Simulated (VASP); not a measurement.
# CrB2 (P6/mmm) in VASP: notebook

Runs on CrB2. Level: LDA. Tasks: electric field gradients, vibrations by perturbation theory.

Program: VASP 6.6.1. These are calculated values, not measurements. Logs are shortened: lines on timing, memory, paths and dates and some standing lists are left out, and cuts for length are marked.

**1. The cell of the first run**

It takes space group P6/mmm (No. 191, hexagonal). Conventional cell: a = 2.946 Å, b = 2.946 Å, c = 2.863 Å, α = 90.00°, β = 90.00°, γ = 120.00°. Within 3.0 Å of Cr (site symmetry 6/mmm) lie 12 B at 2.22 Å and 8 Cr at 2.86 to 2.95 Å. B (site symmetry -6m2) has 3 B at 1.70 Å and 6 Cr at 2.22 Å within 2.3 Å.

**2. Electric field gradients, LDA**

File INCAR:

```
SYSTEM = CrB2
  PREC = Accurate
  ENCUT = 520
  EDIFF = 1E-8
  ISMEAR = -1
  SIGMA = 0.15
  LREAL = .False.
  LASPH = .True.
  NELM = 60
  ALGO = Normal
  ISIF = 2
  LWAVE = .False.
  LCHARG = .False.
  LEFG = .True.
  NBANDS = 16
```

File KPOINTS:

```
Automatic mesh
0
Gamma
  18 18 14
  0 0 0
```

File POSCAR:

```
CrB2
1.0
    2.9461135843      0.0000000000      0.0000000000
   -1.4730567922      2.5514092064      0.0000000000
    0.0000000000      0.0000000000      2.8630350367
Cr B
1 2
Direct
    0.0000000000      0.0000000000      0.0000000000
    0.3333333333      0.6666666667      0.5000000000
    0.6666666667      0.3333333333      0.5000000000
```

Potentials or basis: VASP PAW LDA potentials, release 64 (Cr_pv, B).

The run is started by

```console
> cat potpaw_LDA.64/Cr_pv/POTCAR potpaw_LDA.64/B/POTCAR > POTCAR
> mpirun -np 1 vasp_std > vasp.out
```

OUTCAR:

```text
SYSTEM = CrB2
   PREC = Accurate
   ENCUT = 520
   EDIFF = 1E-8
   ISMEAR = -1
   LREAL = .False.
   LASPH = .True.
   NELM = 60
   ISIF = 2

 ion  position               nearest neighbor table
   1  0.000  0.000  0.000-   2 2.22   3 2.22   2 2.22   3 2.22   2 2.22   2 2.22   3 2.22   3 2.22
                             3 2.22   3 2.22   2 2.22   2 2.22
   2  0.333  0.667  0.500-   3 1.70   3 1.70   3 1.70   1 2.22   1 2.22   1 2.22   1 2.22   1 2.22
                             1 2.22
   3  0.667  0.333  0.500-   2 1.70   2 1.70   2 1.70   1 2.22   1 2.22   1 2.22   1 2.22   1 2.22
                             1 2.22

  LATTYP: Found a hexagonal cell.
 ALAT       =     2.9461135843
 C/A-ratio  =     0.9718006298

  Lattice vectors:

 A1 = (   2.9461135843,   0.0000000000,   0.0000000000)
 A2 = (  -1.4730567922,   2.5514092064,   0.0000000000)
 A3 = (   0.0000000000,   0.0000000000,   2.8630350367)

Analysis of symmetry for initial positions (statically):
=====================================================================
 Subroutine PRICEL returns:
 Original cell was already a primitive cell.

 Routine SETGRP: Setting up the symmetry group for a
 hexagonal supercell.

 Subroutine GETGRP returns: Found 24 space group operations
 (whereof 24 operations were pure point group operations)
 out of a pool of 24 trial point group operations.

The static configuration has the point symmetry D_6h.

Analysis of symmetry for dynamics (positions and initial velocities):
=====================================================================
 Subroutine PRICEL returns:
 Original cell was already a primitive cell.

 Routine SETGRP: Setting up the symmetry group for a
 hexagonal supercell.

 Subroutine GETGRP returns: Found 24 space group operations
 (whereof 24 operations were pure point group operations)
 out of a pool of 24 trial point group operations.

The dynamic configuration has the point symmetry D_6h.

 Subroutine INISYM returns: Found 24 space group operations
 (whereof 24 operations are pure point group operations),
 and found     1 'primitive' translations

----------------------------------------------------------------------------------------

                                     Primitive cell

  volume of cell :      21.5207

  direct lattice vectors                    reciprocal lattice vectors
     2.946113584  0.000000000  0.000000000     0.339430226  0.195970132  0.000000000
    -1.473056792  2.551409206  0.000000000     0.000000000  0.391940265  0.000000000
     0.000000000  0.000000000  2.863035037     0.000000000  0.000000000  0.349279693

  length of vectors
     2.946113584  2.946113584  2.863035037     0.391940265  0.391940265  0.349279693

  position of ions in fractional coordinates (direct lattice)
     0.000000000  0.000000000  0.000000000
     0.333333333  0.666666667  0.500000000
     0.666666667  0.333333333  0.500000000

  ion indices of the primitive-cell ions
   primitive index   ion index
                 1           1
                 2           2
                 3           3

----------------------------------------------------------------------------------------

 KPOINTS: Automatic mesh

Automatic generation of k-mesh.
 Grid dimensions read from file:
 generate k-points for:   18   18   14

 Generating k-lattice:

  Cartesian coordinates                     Fractional coordinates (reciprocal lattice)
     0.018857235  0.010887230  0.000000000     0.055555556  0.000000000  0.000000000
     0.000000000  0.021774459  0.000000000     0.000000000  0.055555556  0.000000000
     0.000000000  0.000000000  0.024948550     0.000000000  0.000000000  0.071428571

  Length of vectors
     0.021774459  0.021774459  0.024948550

  Shift w.r.t. Gamma in fractional coordinates (k-lattice)
     0.000000000  0.000000000  0.000000000

 Subroutine IBZKPT returns following result:
 ===========================================

 Found    296 irreducible k-points:

 Following reciprocal coordinates:
            Coordinates               Weight
  0.000000  0.000000  0.000000      1.000000
  0.055556  0.000000  0.000000      6.000000
  0.111111  0.000000  0.000000      6.000000
  0.166667  0.000000  0.000000      6.000000
  0.222222  0.000000  0.000000      6.000000
  0.277778  0.000000  0.000000      6.000000
[... 16 lines left out ...]
  0.333333  0.111111  0.000000     12.000000
  0.388889  0.111111  0.000000     12.000000
 [... further k-points ...]
   k-points           NKPTS =    296   k-points in BZ     NKDIM =    296   number of bands    NBANDS=     16
   number of dos      NEDOS =    301   number of ions     NIONS =      3
   total plane-waves  NPLWV =  13824
   dimension x,y,z NGX =    24 NGY =   24 NGZ =   24
   dimension x,y,z NGXF=    48 NGYF=   48 NGZF=   48
   ions per type =               1   2
   NGX,Y,Z   is equivalent  to a cutoff of  13.54, 13.54, 13.94 a.u.
   NGXF,Y,Z  is equivalent  to a cutoff of  27.09, 27.09, 27.87 a.u.
 SYSTEM =  CrB2
   PREC   = accura    normal or accurate (medium, high low for compatibility)
   ISTART =      0    job   : 0-new  1-cont  2-samecut
   ICHARG =      2    charge: 1-file 2-atom 10-const
   ISPIN  =      1    spin polarized calculation?
   LNONCOLLINEAR =      F non collinear calculations
   LSORBIT =      F    spin-orbit coupling
   LASPH  =      T    aspherical Exc in radial PAW
   ENCUT  =  520.0 eV  38.22 Ry    6.18 a.u.   5.48  5.48  5.32*2*pi/ulx,y,z
   NELM   =     60;   NELMIN=  2; NELMDL= -5     # of ELM steps
   EDIFF  = 0.1E-07   stopping-criterion for ELM
   LREAL  =      F    real-space projection
   EDIFFG = 0.1E-06   stopping-criterion for IOM
   NSW    =      0    number of steps for IOM
   IBRION =     -1    ionic relax: 0-MD 1-quasi-New 2-CG
   NFREE  =      0    steps in history (QN), initial steepest desc. (CG)
   ISIF   =      2    stress and relaxation
   ISYM   =      2    0-nonsym 1-usesym 2-fastsym
   POTIM  = 0.5000    time-step for ionic-motion
   TEBEG  =    0.0;   TEEND  =   0.0 temperature during run
   PSTRESS=    0.0 pullay stress
   NELECT =      18.0000    total number of electrons
   NUPDOWN=      -1.0000    fix difference up-down
   EMIN   =  10.00;   EMAX   =-10.00  energy-range for DOS
   EFERMI =   0.00;   METHOD = LEGACY
   ISMEAR =    -1;   SIGMA  =   0.15  broadening in eV -4-tet -1-fermi 0-gaus
   EFERMI_NEDOS =   21; number of points for ismear=-14 and -15
   IALGO  =     38    algorithm
   IMIX   =      4    mixing-type and parameters
     AMIX     =   0.40;   BMIX     =  1.00
     AMIX_MAG =   1.60;   BMIX_MAG =  1.00
  volume/ion in A,a.u.               =       7.17        48.41
  Fermi-wavevector in a.u.,A,eV,Ry     =   1.542459  2.914825 32.370698  2.379179
  Thomas-Fermi vector in A             =   2.648260
   LORBIT       =      0    0 simple, 1 ext, 2 COOP (PROOUT), +10 PAW based schemes
   GGA     = CA    functional components
   LHFCALC =     F    Hartree Fock is set to
   AEXX    =    0.0000 exact exchange contribution
   IVDW    =     0    specifies the selected vdW correction
   LEPSILON=     F    determine dielectric tensor
   LRPA    =     F    only Hartree local field effects (RPA)
 non-spin polarized calculation
  energy-cutoff  :      520.00
  volume of cell :       21.52
 maximum number of plane-waves:       605
 NGX is ok and might be reduce to    24
   NGX = 11   NGY = 11   NGZ = 11

 number of electron      17.9999994 magnetization

 Free energy of the ion-electron system (eV)
  ---------------------------------------------------
  ext. energy  EPLUGINS =         0.00000000
  ---------------------------------------------------
  free energy    TOTEN  =       -26.79314411 eV

  energy without entropy =      -26.62625891  energy(sigma->0) =      -26.70970151

 E-fermi :  11.7234     XC(G=0): -13.8494

 val. band max:       11.7233843810   @ k =   0.3333   0.3333   0.2857
 cond. band min:      11.7281507747   @ k =   0.3889   0.1111   0.0000
 fundamental gap:      0.0047663937
 Fermi energy:        11.7234128939

 k-point     1 :       0.0000    0.0000    0.0000
  band No.  band energies     occupation
      1     -31.6890      2.00000
      2     -31.4784      2.00000
      3     -31.4784      2.00000
      4      -3.6555      2.00000
      5       7.1070      2.00000
      6       7.1070      2.00000
[... 8 lines left out ...]
     15      16.8433      0.00000
     16      18.4729      0.00000
[... 419 lines left out ...]
 k-point    24 :       0.3889    0.1111    0.0000
  band No.  band energies     occupation
      1     -31.6740      2.00000
      2     -31.6583      2.00000
      3     -31.5425      2.00000
      4       0.0362      2.00000
      5       1.7323      2.00000
      6       5.6475      2.00000
[... 8 lines left out ...]
     15      20.0616      0.00000
     16      20.4206      0.00000

 [... further k-points ...]
[... 5 lines left out ...]
  --------------------------------------------------------------------------------------
  -------------------------------------------------------------------------------------
  Total        0.0817619      0.0817619      0.0488514     -0.0000000     -0.0000000      0.0000000
  in kB        6.0870302      6.0870302      3.6368993     -0.0000000     -0.0000000      0.0000000
  external PRESSURE =       5.2703199 kB  Pullay stress =       0.0000000 kB

 VOLUME and BASIS-vectors are now :
 -----------------------------------------------------------------------------
  energy-cutoff  :      520.00
  volume of cell :       21.52
      direct lattice vectors                 reciprocal lattice vectors
     2.946113584  0.000000000  0.000000000     0.339430226  0.195970132  0.000000000
    -1.473056792  2.551409206  0.000000000     0.000000000  0.391940265  0.000000000
     0.000000000  0.000000000  2.863035037     0.000000000  0.000000000  0.349279693

 POSITION                                       TOTAL-FORCE (eV/Angst)
 -----------------------------------------------------------------------------------
      0.00000      0.00000      0.00000        -0.000000      0.000000     -0.000000
     -0.00000      1.70094      1.43152         0.000000      0.000000     -0.000000
      1.47306      0.85047      1.43152        -0.000000      0.000000      0.000000
 -----------------------------------------------------------------------------------
    total drift:                               -0.000000      0.000000      0.000000

  FREE ENERGIE OF THE ION-ELECTRON SYSTEM (eV)
  ---------------------------------------------------
  free  energy   TOTEN  =       -26.7931441122 eV

  energy  without entropy=      -26.6262589064  energy(sigma->0) =      -26.70970151

 Electric field gradients (V/A^2)
---------------------------------------------------------------------
 ion       V_xx      V_yy      V_zz      V_xy      V_xz      V_yz
---------------------------------------------------------------------
   1      -7.459    -7.462    14.921    -0.002    -0.000     0.000
   2      -3.042    -3.042     6.084     0.000     0.000    -0.000
   3      -3.042    -3.042     6.084     0.000     0.000    -0.000
---------------------------------------------------------------------

 Electric field gradients after diagonalization (V/A^2)
 (convention: |V_zz| > |V_xx| > |V_yy|)
----------------------------------------------------------------------
 ion       V_xx      V_yy      V_zz     asymmetry (V_yy - V_xx)/ V_zz
----------------------------------------------------------------------
   1      -7.463    -7.458    14.921       0.000
   2      -3.042    -3.042     6.084       0.000
   3      -3.042    -3.042     6.084       0.000
----------------------------------------------------------------------

           NMR quadrupolar parameters

 Cq : quadrupolar parameter    Cq=e*Q*V_zz/h
 eta: asymmetry parameters     (V_yy - V_xx)/ V_zz
 Q  : nuclear electric quadrupole moment in mb (millibarn)
----------------------------------------------------------------------
 ion       Cq(MHz)       eta       Q (mb)
----------------------------------------------------------------------
   1       0.036       0.000       1.000
   2       0.015       0.000       1.000
   3       0.015       0.000       1.000
----------------------------------------------------------------------
```

Run time: 33 s. Hardware: 1 thread of Intel Xeon 6975P-C (Granite Rapids), shared host; peak memory 0.2 GiB.

What came out:

| Item | Value |
| --- | --- |
| Free energy | -26.7931 eV |
| Pressure | 0.5 GPa |
| Band gap on the k mesh | zero (bands 9 and 10 overlap by 1.97 eV) |
| Largest electric field gradient by atom | Cr +14.9; B +6.1 V/Å² |

Electric field gradients, principal values (V/Å²):
```
atom   least  middle  greatest (by size)
1 Cr  -7.458  -7.463              14.921
 2 B  -3.042  -3.042               6.084
 3 B  -3.042  -3.042               6.084
```

Caveat: without QUAD_EFG the Cq values of the log hold for a quadrupole moment of 1 mb, not for the nuclei; the run has no spin polarisation.

(Continued in part 2 of 2.)
